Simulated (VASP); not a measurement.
**Hf: electric field gradients with PBEsol**

The system is Hf.

```
Hf
1.0
    -1.80500    1.80500    1.82305
     1.80500   -1.80500    1.82305
     1.80500    1.80500   -1.82305
Hf
1
Direct
  0.00000 0.00000 0.00000
```

This cell differs from its parent crystal: zz strain of +1 %.

| Item | Value |
| --- | --- |
| Program | VASP 6.6.1 |
| Task | electric field gradients |
| Functional | PBEsol |
| Potentials or basis | VASP PAW PBE potentials, release 64 (Hf_pv) |
| Cutoff | 400 eV |
| k mesh | 16 × 16 × 16 |
| Occupations | fermi-dirac, width 0.08 eV |
| Spin | no spin polarisation |
| Dipole correction | no |
| Further INCAR settings | ALGO = Normal; EDIFF = 1e-08; NBANDS = 11 |

```
Pressure                                : -10.0 GPa
Band gap on the k mesh                  : zero (bands 5 and 6 overlap by 2.13 eV)
Largest electric field gradient by atom : Hf +0.4 V/Å²
```

Stress tensor (GPa, compression positive):
```
-10.14   0.00   0.00
  0.00 -10.14   0.00
  0.00   0.00  -9.70
```

Levels at points of the mesh, in eV from the Fermi level:
| k point | band 2 | band 3 | band 4 | band 5 | band 6 | band 7 | band 8 | band 9 |
| --- | --- | --- | --- | --- | --- | --- | --- | --- |
| (0.00, 0.00, 0.00) | -30.02 | -30.02 | -6.85 | 1.42 | 1.42 | 1.52 | 4.01 | 4.15 |
| (0.50, 0.00, 0.00) | -30.24 | -30.02 | -3.21 | -0.38 | 0.86 | 3.82 | 4.80 | 7.07 |
| (0.50, 0.50, 0.00) | -30.25 | -30.03 | -3.20 | -0.49 | 0.92 | 3.96 | 4.86 | 7.10 |
| (0.50, 0.50, 0.50) | -30.49 | -30.49 | -2.34 | -2.31 | 6.31 | 6.34 | 6.34 | 6.61 |

Electric field gradients, principal values (V/Å²):
```csv
atom,least,middle,greatest (by size)
1 Hf,-0.189,-0.190,0.379
```

Run time: 42 s on 1 thread of Intel Xeon 8481C (shared host), peak memory 0.17 GiB.

Caveat: the cell differs from its parent crystal (zz strain of +1 %); the cell stands under tension; without QUAD_EFG the Cq values of the log hold for a quadrupole moment of 1 mb, not for the nuclei; the PAW data sets were made with another functional, which shifts forces and pressure a little; spin-orbit coupling is left out, which moves the levels of the heavy elements.
